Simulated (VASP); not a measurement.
# ZnO (ZnO (P6_3mc)) in VASP: single point with PBE

Aim: the single point of ZnO (ZnO (P6_3mc)) with PBE.

Program: VASP 6.6.1. These are calculated values, not measurements. Logs are shortened: lines on timing, memory, paths and dates and some standing lists are left out, and cuts for length are marked.

## 1. The cell of the first run

The typed cell holds 16 atoms: a = 6.560 Å, b = 6.560 Å, c = 5.294 Å, α = 90.00°, β = 90.00°, γ = 120.00°.

## 2. Single point, PBE

Contents of INCAR:

```
PREC     = Accurate       # precision mode
ENCUT    = 600            # plane-wave cutoff, eV
EDIFF    = 1E-6           # SCF threshold, eV
ISMEAR   = -1             # smearing method
SIGMA    = 0.01           # smearing width, eV
LREAL    = False          # projectors in reciprocal space
LASPH    = True           # aspherical terms in the spheres
NELM     = 120            # most SCF steps
ALGO     = Normal         # electronic algorithm
ISIF     = 2              # what is computed and relaxed
LWAVE    = False          # write WAVECAR
LCHARG   = True           # write CHGCAR
GGA      = PE             # functional
LELF     = True           # ELF
LVHAR    = True         
NBANDS   = 86             # bands
GGA_COMPAT= False
```

Contents of KPOINTS:

```
Automatic mesh
0
Gamma
  1 1 2
  0.25 0.25 0.25
```

Contents of POSCAR:

```
ZnO
1.0
    6.5598299812     -0.0000000007      0.0000000000
   -3.2799149912      5.6809794093      0.0000000000
    0.0000000000      0.0000000000      5.2940484800
Zn O
8 8
Direct
    0.3349598710      0.1649896121      0.4998027324
    0.3349598710      0.6649896121      0.4998027324
    0.8349598710      0.1649896121      0.4998027324
    0.8349598710      0.6649896121      0.4998027324
    0.1649896121      0.3349598710      0.9998027324
    0.1649896121      0.8349598710      0.9998027324
    0.6649896121      0.3349598710      0.9998027324
    0.6649896121      0.8349598710      0.9998027324
    0.3325387201      0.1675117968      0.8805072676
    0.1675117968      0.3325387201      0.3805072676
    0.3325387201      0.6675117968      0.8805072676
    0.1675117968      0.8325387201      0.3805072676
    0.8325387201      0.1675117968      0.8805072676
    0.6675117968      0.3325387201      0.3805072676
    0.8325387201      0.6675117968      0.8805072676
    0.6675117968      0.8325387201      0.3805072676
```

Potentials or basis: VASP PAW PBE potentials, release 64 (Zn, O).

The run is started by

```
> cat potpaw_PBE.64/Zn/POTCAR potpaw_PBE.64/O/POTCAR > POTCAR
> mpirun -np 1 vasp_std > vasp.out
```

OUTCAR:

```text
PREC = Accurate
   ENCUT = 600
   EDIFF = 1E-6
   ISMEAR = -1
   LREAL = False
   LASPH = True
   NELM = 120
   ISIF = 2
   GGA = PE

 ion  position               nearest neighbor table
   1  0.335  0.165  0.500-  12 1.99  14 1.99  10 2.01   9 2.02
   2  0.335  0.665  0.500-  10 1.99  16 1.99  12 2.01  11 2.02
   3  0.835  0.165  0.500-  16 1.99  10 1.99  14 2.01  13 2.02
   4  0.835  0.665  0.500-  14 1.99  12 1.99  16 2.01  15 2.02
   5  0.165  0.335  1.000-  13 1.99  11 1.99   9 2.01  10 2.02
   6  0.165  0.835  1.000-  15 1.99   9 1.99  11 2.01  12 2.02
[... 8 lines left out ...]
  15  0.833  0.668  0.881-   6 1.99   7 1.99   8 2.01   4 2.02
  16  0.668  0.833  0.381-   3 1.99   2 1.99   4 2.01   8 2.02
[... 7 lines left out ...]
 A1 = (   6.5598299812,  -0.0000000007,   0.0000000000)
 A2 = (  -3.2799149912,   5.6809794093,   0.0000000000)
 A3 = (   0.0000000000,   0.0000000000,   5.2940484800)

Analysis of symmetry for initial positions (statically):
=====================================================================
 Subroutine PRICEL returns following result:

  LATTYP: Found a hexagonal cell.
 ALAT       =     3.2799149906
 C/A-ratio  =     1.6140810037

  Lattice vectors:

 A1 = (   3.2799149906,  -0.0000000003,   0.0000000000)
 A2 = (  -1.6399574956,   2.8404897047,   0.0000000000)
 A3 = (   0.0000000000,   0.0000000000,   5.2940484800)

   4 primitive cells build up your supercell.

 Routine SETGRP: Setting up the symmetry group for a
 hexagonal supercell.

 Subroutine GETGRP returns: Found  2 space group operations
 (whereof  1 operations were pure point group operations)
 out of a pool of 24 trial point group operations.

The static configuration has the point symmetry C_1 .
 The point group associated with its full space group is C_1h.

Analysis of symmetry for dynamics (positions and initial velocities):
=====================================================================
 Subroutine PRICEL returns following result:

  LATTYP: Found a hexagonal cell.
 ALAT       =     3.2799149906
 C/A-ratio  =     1.6140810037

  Lattice vectors:

 A1 = (   3.2799149906,  -0.0000000003,   0.0000000000)
 A2 = (  -1.6399574956,   2.8404897047,   0.0000000000)
 A3 = (   0.0000000000,   0.0000000000,   5.2940484800)

   4 primitive cells build up your supercell.

 Routine SETGRP: Setting up the symmetry group for a
 hexagonal supercell.
[... 94 lines left out ...]
   LREAL  =      F    real-space projection
   EDIFFG = 0.1E-04   stopping-criterion for IOM
   NSW    =      0    number of steps for IOM
   IBRION =     -1    ionic relax: 0-MD 1-quasi-New 2-CG
   NFREE  =      0    steps in history (QN), initial steepest desc. (CG)
   ISIF   =      2    stress and relaxation
   ISYM   =      2    0-nonsym 1-usesym 2-fastsym
   POTIM  = 0.5000    time-step for ionic-motion
   TEBEG  =    0.0;   TEEND  =   0.0 temperature during run
   PSTRESS=    0.0 pullay stress
   NELECT =     144.0000    total number of electrons
   NUPDOWN=      -1.0000    fix difference up-down
   EMIN   =  10.00;   EMAX   =-10.00  energy-range for DOS
   EFERMI =   0.00;   METHOD = LEGACY
   ISMEAR =    -1;   SIGMA  =   0.01  broadening in eV -4-tet -1-fermi 0-gaus
   EFERMI_NEDOS =   21; number of points for ismear=-14 and -15
   IALGO  =     38    algorithm
   IMIX   =      4    mixing-type and parameters
     AMIX     =   0.40;   BMIX     =  1.00
     AMIX_MAG =   1.60;   BMIX_MAG =  1.00
  volume/ion in A,a.u.               =      12.33        83.21
  Fermi-wavevector in a.u.,A,eV,Ry     =   1.473990  2.785436 29.560635  2.172645
  Thomas-Fermi vector in A             =   2.588816
   LORBIT       =      0    0 simple, 1 ext, 2 COOP (PROOUT), +10 PAW based schemes
   GGA     = PE    functional components
   LHFCALC =     F    Hartree Fock is set to
   AEXX    =    0.0000 exact exchange contribution
   IVDW    =     0    specifies the selected vdW correction
   LEPSILON=     F    determine dielectric tensor
   LRPA    =     F    only Hartree local field effects (RPA)
 non-spin polarized calculation
  energy-cutoff  :      600.00
  volume of cell :      197.29
 maximum number of plane-waves:      6600
 NGX is ok and might be reduce to    54
   NGX = 27   NGY = 27   NGZ = 21

 number of electron     144.0000027 magnetization

 Free energy of the ion-electron system (eV)
  ---------------------------------------------------
  ext. energy  EPLUGINS =         0.00000000
  ---------------------------------------------------
  free energy    TOTEN  =       -72.31650207 eV

  energy without entropy =      -72.31650207  energy(sigma->0) =      -72.31650207

 E-fermi :   0.6952     XC(G=0): -10.7337

 val. band max:        0.4548384279   @ k =   0.5000   0.2500   0.1250
 cond. band min:       3.7840536773   @ k =  -0.2500   0.5000   0.1250
 fundamental gap:      3.3292152494
 Fermi energy:         0.6952176862

 k-point     1 :       0.2500    0.2500    0.1250
  band No.  band energies     occupation
      1     -16.7391      2.00000
      2     -16.5248      2.00000
      3     -16.5248      2.00000
      4     -16.2463      2.00000
      5     -16.2408      2.00000
      6     -16.1735      2.00000
[... 685 lines left out ...]
     83       9.5849      0.00000
     84       9.5850      0.00000
 [bands above 84 left out]

------------------------ aborting loop because EDIFF is reached ----------------------------------------

  FORCE on cell =-STRESS in cart. coord.  units (eV):
  Direction    XX          YY          ZZ          XY          YZ          ZX
  --------------------------------------------------------------------------------------
  -------------------------------------------------------------------------------------
  Total       -0.4560533     -0.0376434      1.0825900      0.3623536      0.0095961      0.0055403
  in kB       -3.7035862     -0.3057005      8.7916598      2.9426554      0.0779296      0.0449924
  external PRESSURE =       1.5941244 kB  Pullay stress =       0.0000000 kB

 VOLUME and BASIS-vectors are now :
 -----------------------------------------------------------------------------
  energy-cutoff  :      600.00
  volume of cell :      197.29
      direct lattice vectors                 reciprocal lattice vectors
     6.559829981 -0.000000001  0.000000000     0.152442975  0.088012993  0.000000000
    -3.279914991  5.680979409  0.000000000     0.000000000  0.176025986  0.000000000
     0.000000000  0.000000000  5.294048480     0.000000000  0.000000000  0.188891357

 POSITION                                       TOTAL-FORCE (eV/Angst)
 -----------------------------------------------------------------------------------
      1.65613      0.93730      2.64598        -0.063515      0.039353      0.002794
      0.01617      3.77779      2.64598        -0.063515      0.039353      0.002794
      4.93604      0.93730      2.64598        -0.063515      0.039353      0.002794
      3.29609      3.77779      2.64598        -0.063515      0.039353      0.002794
     -0.01634      1.90290      5.29300         0.065838     -0.035329      0.002794
     -1.65629      4.74339      5.29300         0.065838     -0.035329      0.002794
[... 8 lines left out ...]
      3.27193      3.79212      4.66145        -0.038632      0.019622     -0.002794
      1.64811      4.72964      2.01442         0.036309     -0.023646     -0.002794
 -----------------------------------------------------------------------------------
    total drift:                                0.000020      0.000034      0.002354

  FREE ENERGIE OF THE ION-ELECTRON SYSTEM (eV)
  ---------------------------------------------------
  free  energy   TOTEN  =       -72.3165020665 eV

  energy  without entropy=      -72.3165020665  energy(sigma->0) =      -72.31650207
```

OSZICAR:

```text
N       E                     dE             d eps       ncg     rms          rms(c)
DAV:   1     0.191915910959E+04    0.19192E+04   -0.71696E+04  1376   0.266E+03
DAV:   2     0.331749879412E+03   -0.15874E+04   -0.15037E+04  1376   0.684E+02
DAV:   3    -0.470089911549E+02   -0.37876E+03   -0.36317E+03  1490   0.263E+02
DAV:   4    -0.841237930247E+02   -0.37115E+02   -0.36667E+02  1560   0.872E+01
DAV:   5    -0.848468019587E+02   -0.72301E+00   -0.72057E+00  1568   0.126E+01    0.278E+01
DAV:   6    -0.715802743609E+02    0.13267E+02   -0.45135E+01  2248   0.738E+01    0.163E+01
DAV:   7    -0.724873004921E+02   -0.90703E+00   -0.12707E+01  1496   0.212E+01    0.102E+01
DAV:   8    -0.726953770509E+02   -0.20808E+00   -0.46961E+00  1904   0.117E+01    0.436E+00
DAV:   9    -0.722941334540E+02    0.40124E+00   -0.11923E+00  2288   0.108E+01    0.913E-01
DAV:  10    -0.723168520184E+02   -0.22719E-01   -0.39174E-01  1472   0.243E+00    0.328E-01
DAV:  11    -0.723163835459E+02    0.46847E-03   -0.76566E-03  1584   0.469E-01    0.113E-01
DAV:  12    -0.723164455321E+02   -0.61986E-04   -0.12046E-03  1896   0.433E-01    0.391E-02
DAV:  13    -0.723165436377E+02   -0.98106E-04   -0.27339E-04  1832   0.151E-01    0.629E-02
DAV:  14    -0.723165141433E+02    0.29494E-04   -0.10540E-04  1668   0.527E-02    0.301E-02
DAV:  15    -0.723165019653E+02    0.12178E-04   -0.81944E-05  1728   0.410E-02    0.224E-03
DAV:  16    -0.723165020665E+02   -0.10120E-06   -0.54316E-06  1418   0.138E-02
   1 F= -.72316502E+02 E0= -.72316502E+02  d E =-.124300E-10
```

Run time: 2.6 min. Hardware: 1 thread of AMD EPYC 9R45 (Zen 5), shared host; peak memory 0.36 GiB.

Results:

- Free energy: -72.3165 eV
- Pressure: 0.2 GPa
- Largest force: 0.075 eV/Å
- Band gap on the k mesh: 3.33 eV

Forces in eV/Å, atoms in the order of the input:
```
Zn  -0.064  0.039  0.003
Zn  -0.064  0.039  0.003
Zn  -0.064  0.039  0.003
Zn  -0.064  0.039  0.003
Zn   0.066 -0.035  0.003
Zn   0.066 -0.035  0.003
Zn   0.066 -0.035  0.003
Zn   0.066 -0.035  0.003
O   -0.039  0.020 -0.003
O    0.036 -0.024 -0.003
O   -0.039  0.020 -0.003
O    0.036 -0.024 -0.003
O   -0.039  0.020 -0.003
O    0.036 -0.024 -0.003
O   -0.039  0.020 -0.003
O    0.036 -0.024 -0.003
```

Caveat: the k points lie up to 1.11 Å⁻¹ apart.
